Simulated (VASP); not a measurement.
# Sb (R-3m) in VASP: single point with r2SCAN

Aim: the single point of Sb with r2SCAN.

All numbers are computed with VASP 6.6.1; they aren't measurements. Logs are shortened: lines on timing, memory, paths and dates and some standing lists are left out, and cuts for length are marked.

## (1) The cell of the first run

It takes space group R-3m (No. 166, trigonal). The conventional cell has a = 4.341 Å, b = 4.341 Å, c = 11.613 Å, α = 90.00°, β = 90.00°, γ = 120.00°. Within 3.8 Å of Sb (site symmetry 3m) lie 6 Sb at 2.92 to 3.45 Å.

## (2) Single point, r2SCAN

POSCAR reads:

```
Sb
1.0
    2.1706019836      1.2531976396      3.8710903194
   -2.1706019836      1.2531976396      3.8710903194
    0.0000000000     -2.5063952791      3.8710903194
Sb
2
Direct
    0.2313018554      0.2313018554      0.2313018554
    0.7686981446      0.7686981446      0.7686981446
```

INCAR.step1 reads:

```
ALGO = Normal
EDIFF = 1E-5
ENCUT = 550
GGA = PE
GGA_COMPAT = F
ISMEAR = -1
LASPH = T
LCHARG = F
LREAL = F
LWAVE = T
NBANDS = 22
NELM = 120
PREC = Accurate
SIGMA = 0.1
```

INCAR.step2 reads:

```
ALGO = Normal
EDIFF = 1E-6
ENCUT = 550
GGA_COMPAT = F
ISIF = 2
ISMEAR = -1
ISTART = 1
LASPH = T
LCHARG = F
LMIXTAU = T
LREAL = F
LWAVE = F
METAGGA = R2SCAN
NBANDS = 22
NELM = 120
PREC = Accurate
SIGMA = 0.1
```

KPOINTS reads:

```
k-points
0
Gamma
  9 9 9
```

Potentials or basis: VASP PAW PBE potentials, release 64 (Sb_d_GW).

Launch:

```sh
$ cat potpaw_PBE.64/Sb_d_GW/POTCAR > POTCAR
$ cp INCAR.step1 INCAR
$ mpirun -np 1 vasp_std > vasp.out
$ cp INCAR.step2 INCAR
$ mpirun -np 1 vasp_std > vasp.out
```

OUTCAR:

```text
EDIFF = 1E-6
   ENCUT = 550
   ISIF = 2
   ISMEAR = -1
   ISTART = 1
   LASPH = T
   LREAL = F
   METAGGA = R2SCAN
   NELM = 120
   PREC = Accurate

 ion  position               nearest neighbor table
   1  0.231  0.231  0.231-   2 2.92   2 2.92   2 2.92
   2  0.769  0.769  0.769-   1 2.92   1 2.92   1 2.92

  LATTYP: Found a trigonal (rhomboedric) cell.
 ALAT       =     4.6116545356
 COS(alpha) =     0.5569254000

  Lattice vectors:

 A1 = (   2.1706019836,   1.2531976396,   3.8710903194)
 A2 = (  -2.1706019836,   1.2531976396,   3.8710903194)
 A3 = (   0.0000000000,  -2.5063952791,   3.8710903194)

Analysis of symmetry for initial positions (statically):
=====================================================================
 Subroutine PRICEL returns:
 Original cell was already a primitive cell.

 Routine SETGRP: Setting up the symmetry group for a
 trigonal (rhombohedral) supercell.

 Subroutine GETGRP returns: Found 12 space group operations
 (whereof 12 operations were pure point group operations)
 out of a pool of 12 trial point group operations.

The static configuration has the point symmetry D_3d.

Analysis of symmetry for dynamics (positions and initial velocities):
=====================================================================
 Subroutine PRICEL returns:
 Original cell was already a primitive cell.

 Routine SETGRP: Setting up the symmetry group for a
 trigonal (rhombohedral) supercell.

 Subroutine GETGRP returns: Found 12 space group operations
 (whereof 12 operations were pure point group operations)
 out of a pool of 12 trial point group operations.

The dynamic configuration has the point symmetry D_3d.

 Subroutine INISYM returns: Found 12 space group operations
 (whereof 12 operations are pure point group operations),
 and found     1 'primitive' translations

----------------------------------------------------------------------------------------

                                     Primitive cell

  volume of cell :      63.1807

  direct lattice vectors                    reciprocal lattice vectors
     2.170601984  1.253197640  3.871090319     0.230350845  0.132993122  0.086108384
[... 77 lines left out ...]
   PREC   = accura    normal or accurate (medium, high low for compatibility)
   ISTART =      1    job   : 0-new  1-cont  2-samecut
   ICHARG =      0    charge: 1-file 2-atom 10-const
   ISPIN  =      1    spin polarized calculation?
   LNONCOLLINEAR =      F non collinear calculations
   LSORBIT =      F    spin-orbit coupling
   LASPH  =      T    aspherical Exc in radial PAW
   ENCUT  =  550.0 eV  40.42 Ry    6.36 a.u.   8.82  8.82  8.82*2*pi/ulx,y,z
   NELM   =    120;   NELMIN=  2; NELMDL=  0     # of ELM steps
   EDIFF  = 0.1E-05   stopping-criterion for ELM
   LREAL  =      F    real-space projection
   EDIFFG = 0.1E-04   stopping-criterion for IOM
   NSW    =      0    number of steps for IOM
   IBRION =     -1    ionic relax: 0-MD 1-quasi-New 2-CG
   NFREE  =      0    steps in history (QN), initial steepest desc. (CG)
   ISIF   =      2    stress and relaxation
   ISYM   =      2    0-nonsym 1-usesym 2-fastsym
   POTIM  = 0.5000    time-step for ionic-motion
   TEBEG  =    0.0;   TEEND  =   0.0 temperature during run
   PSTRESS=    0.0 pullay stress
   NELECT =      30.0000    total number of electrons
   NUPDOWN=      -1.0000    fix difference up-down
   EMIN   =  10.00;   EMAX   =-10.00  energy-range for DOS
   EFERMI =   0.00;   METHOD = LEGACY
   ISMEAR =    -1;   SIGMA  =   0.10  broadening in eV -4-tet -1-fermi 0-gaus
   EFERMI_NEDOS =   21; number of points for ismear=-14 and -15
   IALGO  =     38    algorithm
   IMIX   =      4    mixing-type and parameters
     AMIX     =   0.40;   BMIX     =  1.00
     AMIX_MAG =   1.60;   BMIX_MAG =  1.00
  volume/ion in A,a.u.               =      31.59       213.18
  Fermi-wavevector in a.u.,A,eV,Ry     =   1.277185  2.413530 22.193844  1.631202
  Thomas-Fermi vector in A             =   2.409799
   LORBIT       =      0    0 simple, 1 ext, 2 COOP (PROOUT), +10 PAW based schemes
   METAGGA = R2SCAN    functional components
   LHFCALC =     F    Hartree Fock is set to
   AEXX    =    0.0000 exact exchange contribution
   IVDW    =     0    specifies the selected vdW correction
   LEPSILON=     F    determine dielectric tensor
   LRPA    =     F    only Hartree local field effects (RPA)
 non-spin polarized calculation
  energy-cutoff  :      550.00
  volume of cell :       63.18
 maximum number of plane-waves:      1872
   NGX = 17   NGY = 17   NGZ = 17

 number of electron      30.0000012 magnetization

 Free energy of the ion-electron system (eV)
  ---------------------------------------------------
  ext. energy  EPLUGINS =         0.00000000
  ---------------------------------------------------
  free energy    TOTEN  =       -51.46724422 eV

  energy without entropy =      -51.46049759  energy(sigma->0) =      -51.46387091

 E-fermi :   4.9326     XC(G=0): -10.4133

 val. band max:        4.8495914748   @ k =   0.3333   0.2222   0.2222
 cond. band min:       4.9787562454   @ k =   0.4444   0.0000   0.0000
 fundamental gap:      0.1291647706
 Fermi energy:         4.9325673606

 k-point     1 :       0.0000    0.0000    0.0000
  band No.  band energies     occupation
      1     -25.3898      2.00000
      2     -25.3898      2.00000
      3     -25.3009      2.00000
      4     -25.3009      2.00000
      5     -25.2686      2.00000
      6     -25.1856      2.00000
[... 589 lines left out ...]
     21      15.0303      0.00000
     22      16.2278      0.00000

 [... further k-points ...]

------------------------ aborting loop because EDIFF is reached ----------------------------------------

  FORCE on cell =-STRESS in cart. coord.  units (eV):
  Direction    XX          YY          ZZ          XY          YZ          ZX
  --------------------------------------------------------------------------------------
  -------------------------------------------------------------------------------------
  Total       -0.0114190     -0.0114190     -0.0176879     -0.0000000     -0.0000000      0.0000000
  in kB       -0.2895697     -0.2895697     -0.4485410     -0.0000000     -0.0000000      0.0000000
  external PRESSURE =      -0.3425602 kB  Pullay stress =       0.0000000 kB

 VOLUME and BASIS-vectors are now :
 -----------------------------------------------------------------------------
  energy-cutoff  :      550.00
  volume of cell :       63.18
      direct lattice vectors                 reciprocal lattice vectors
     2.170601984  1.253197640  3.871090319     0.230350845  0.132993122  0.086108384
    -2.170601984  1.253197640  3.871090319    -0.230350845  0.132993122  0.086108384
     0.000000000 -2.506395279  3.871090319     0.000000000 -0.265986244  0.086108384

 POSITION                                       TOTAL-FORCE (eV/Angst)
 -----------------------------------------------------------------------------------
      0.00000      0.00000      2.68617         0.000000      0.000000      0.017005
      0.00000      0.00000      8.92710         0.000000     -0.000000     -0.017005
 -----------------------------------------------------------------------------------
    total drift:                                0.000000     -0.000000     -0.000000

  FREE ENERGIE OF THE ION-ELECTRON SYSTEM (eV)
  ---------------------------------------------------
  free  energy   TOTEN  =       -51.4672442209 eV

  energy  without entropy=      -51.4604975899  energy(sigma->0) =      -51.46387091
```

OUTCAR.step1:

```text
EDIFF = 1E-5
   ENCUT = 550
   GGA = PE
   ISMEAR = -1
   LASPH = T
   LREAL = F
[... 819 lines left out ...]
 -----------------------------------------------------------------------------------
      0.00000      0.00000      2.68617         0.000000      0.000000      0.167335
      0.00000      0.00000      8.92710         0.000000     -0.000000     -0.167335
 -----------------------------------------------------------------------------------
    total drift:                                0.000000     -0.000000     -0.000000

  FREE ENERGIE OF THE ION-ELECTRON SYSTEM (eV)
  ---------------------------------------------------
  free  energy   TOTEN  =        -8.3131289034 eV

  energy  without entropy=       -8.3052472729  energy(sigma->0) =       -8.30918809
```

Run time: 22 min. Hardware: 1 thread of AMD EPYC 7R43 (Zen 3), shared host; peak memory 0.26 GiB.

What came out:

```yaml
Free_energy: -51.4672 eV
Pressure: 0.0 GPa
Largest_force: 0.017 eV/Å
```

Forces on the atoms (eV/Å):
```
Sb   0.000  0.000  0.017
Sb   0.000  0.000 -0.017
```

Caveat: the PAW data sets were made with another functional, which shifts forces and pressure a little; spin-orbit coupling is left out, which moves the levels of the heavy elements.
